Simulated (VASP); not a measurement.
**Ta6Si: single point with PBE**

The system is Ta6Si, a slab with vacuum.

```xyz
7
Lattice="4.6937 0.0000 0.0000 -2.3469 4.0649 0.0000 0.0000 0.0000 19.9882" Properties=species:S:1:pos:R:3 pbc="T T T"
Ta    2.3469    1.3550    4.0000
Ta    0.0000    2.7099    4.9581
Ta    0.0000    0.0000    5.9162
Ta    2.3469    1.3550    6.7997
Ta    0.0000    2.7099    7.6349
Ta    0.0000    0.0000    8.4882
Si   -0.5215    0.9033   10.6877
```

```yaml
Program: VASP 6.6.1
Task: single point
Functional: PBE
Potentials_or_basis: VASP PAW PBE potentials, release 64 (Ta_pv, Si)
Cutoff: 520 eV
k_mesh: 6 × 6 × 1
Occupations: gaussian, width 0.1 eV
Spin: no spin polarisation
Dipole_correction: yes
Further_INCAR_settings: ALGO = Normal; EDIFF = 1e-06; NBANDS = 44
```

```json
{
  "Largest force": "1.954 eV/Å",
  "Band gap on the k mesh": "0.01 eV (least direct gap 0.04 eV)"
}
```

Forces in eV/Å, atoms in the order of the input:
```
Ta   0.019 -0.024  1.867
Ta   0.002 -0.050 -0.419
Ta  -0.123  0.038 -1.949
Ta  -0.009  0.017 -0.049
Ta   0.200 -0.426  1.223
Ta   0.353 -0.389 -0.702
Si  -0.442  0.834  0.030
```

Levels at points of the mesh, in eV from the valence-band top:
| k point | band 32 | band 33 | band 34 | band 35 | band 36 | band 37 | band 38 | band 39 |
| --- | --- | --- | --- | --- | --- | --- | --- | --- |
| (0.00, 0.00, 0.00) | -0.82 | -0.42 | -0.31 | -0.26 | 0.19 | 0.30 | 0.36 | 1.05 |
| (0.50, 0.00, 0.00) | -0.79 | -0.69 | -0.23 | -0.09 | 0.04 | 0.70 | 0.88 | 1.17 |
| (0.00, 0.50, 0.00) | -0.79 | -0.64 | -0.47 | -0.15 | 0.13 | 0.50 | 0.82 | 0.95 |
| (0.50, 0.50, 0.00) | -0.83 | -0.75 | -0.32 | -0.16 | 0.11 | 0.47 | 0.89 | 1.11 |

Wall time 10 min on 1 thread of Intel(R) Xeon(R) Platinum 8488C (Sapphire Rapids), on a shared host, peak memory 0.62 GiB.

Caveat: the smearing spreads over this small gap; spin-orbit coupling is left out, which moves the levels of the heavy elements.
